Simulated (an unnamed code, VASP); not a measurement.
## MgO: VASP beside the unnamed code

```
Mg O
1.0
     4.21421    0.00000    0.00000
     0.00000   -4.21421    0.00000
     0.00000    0.00000   -4.21421
Mg O
4 4
Direct
  0.92449 0.92449 0.00000
  0.50000 0.50000 0.00000
  0.50000 0.00000 0.50000
  0.00000 0.50000 0.50000
  0.50000 0.00000 0.00000
  0.00000 0.50000 0.00000
  0.00000 0.00000 0.50000
  0.50000 0.50000 0.50000
```

Alike in both runs: task single point; functional PBEsol; k mesh 6 × 6 × 6; occupations gaussian, width 0.05 eV; no spin polarisation.

```csv
,VASP,unnamed code
version,VASP 6.6.1,unnamed code
potentials or method,"VASP PAW PBE potentials, release 64 (Mg, O)","scalar-relativistic, plane waves, PAW"
plane-wave cutoff (eV),520,420
valence electrons in the cell,32,64
```

|  | VASP | unnamed code | unnamed code less VASP |
| --- | --- | --- | --- |
| gap on the k mesh at the Fermi level (eV) | 4.59 | 4.58 | -0.003 |
| least direct gap on the mesh (eV) | 4.59 | 4.58 | -0.003 |
| pressure (GPa) | 5.7 | 6.0 | +0.28 |
| traceless stress, the component that is largest in VASP (GPa) | -5.68 | -5.54 | +0.133 |
| rms of the force components (eV/Å) | 1.279 | 1.254 | -0.0247 |

VASP's potentials were made for PBE, not for PBEsol. Atom by atom the forces differ by 0.025 eV/Å (rms over components). The functional is the same, so the differences come from potentials, cutoffs and numerics. VASP's potentials hold 32 valence electrons a cell and the unnamed code's 64, so a difference there can come from the potentials and not from the codes.

Run times:

|  | VASP | unnamed code |
| --- | --- | --- |
| wall time | not given | 13 s |
| run on | 1 core | 1 thread |
| processor | Intel Xeon Platinum 8375C (Ice Lake) | Arm Neoverse V1 |
| launch command | `mpirun -np 1 vasp_std > vasp.out` | `dft run input.yaml --threads 1 --pin off --max-ram 2560MiB --backend cpu --events-out ev --progress --plain --runs-dir out` |

Each run was timed once on a host shared with other jobs, which can slow it. A time includes anything else that the run computed. The unnamed code was a development build.
